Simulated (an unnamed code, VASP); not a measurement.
**Two plane-wave programs on MoH5**

```
H Mo
1.0
     4.59838    0.00000    0.00000
    -2.29919    3.98231    0.00000
     0.00000    0.00000    4.13208
H Mo
5 1
Direct
  0.00000 0.63834 0.00000
  0.63834 0.00000 0.00000
  0.36166 0.36166 0.00000
  0.66667 0.33333 0.50000
  0.33333 0.66667 0.50000
  0.00000 0.00000 0.50000
```

Change from the starting cell: species swapped into the YMg5 type (P-62m, No. 189).

Alike in both runs: task relaxation of cell and atoms; functional PBE; k mesh 6 × 6 × 4; occupations gaussian, width 0.1 eV; no spin polarisation.

|  | VASP | unnamed code |
| --- | --- | --- |
| version | VASP 6.6.1 | unnamed code |
| potentials or method | VASP PAW PBE potentials, release 64 (H, Mo_sv), cutoff 600 eV | scalar-relativistic, plane waves, PAW |
| valence electrons in the cell | 19 | 19 |

The unnamed code gave:

| Property | Result |
| --- | --- |
| gap on the k mesh at the Fermi level, each at its own relaxed structure (eV) | none |
| relaxed volume (Å³/atom) | 5.30 |
| relaxed cell length with the largest relative difference (Å) | 3.423 |

**Question.** Which values does VASP return?

**Answer.** gap on the k mesh at the Fermi level, each at its own relaxed structure (eV): none; relaxed volume (Å³/atom): 5.29; relaxed cell length with the largest relative difference (Å): 3.420.

A gap of «none» marks a metal or a gap that the smearing closes.

The k mesh is coarse, so the values compare programs but aren't converged. Noted on VASP's run: the volume moved by over 15 %.

How long it took:

|  | VASP | unnamed code |
| --- | --- | --- |
| wall time | not given | 12 s |
| run on | 1 core | 1 thread |
| processor | Intel Xeon Platinum 8488C (Sapphire Rapids) | Intel Xeon 6975P-C (Granite Rapids) |
| launch command | `mpirun -np 1 vasp_std > vasp.out` | `dft run input.yaml --threads 1 --pin off --max-ram 2048MiB --backend cpu --events-out ev --progress --plain --runs-dir out` |

Each run was timed once on a host shared with other jobs, which can slow it. The unnamed code's time covers its whole relaxation, of 10 steps. The unnamed code was a development build. These times show the scale of the cost.
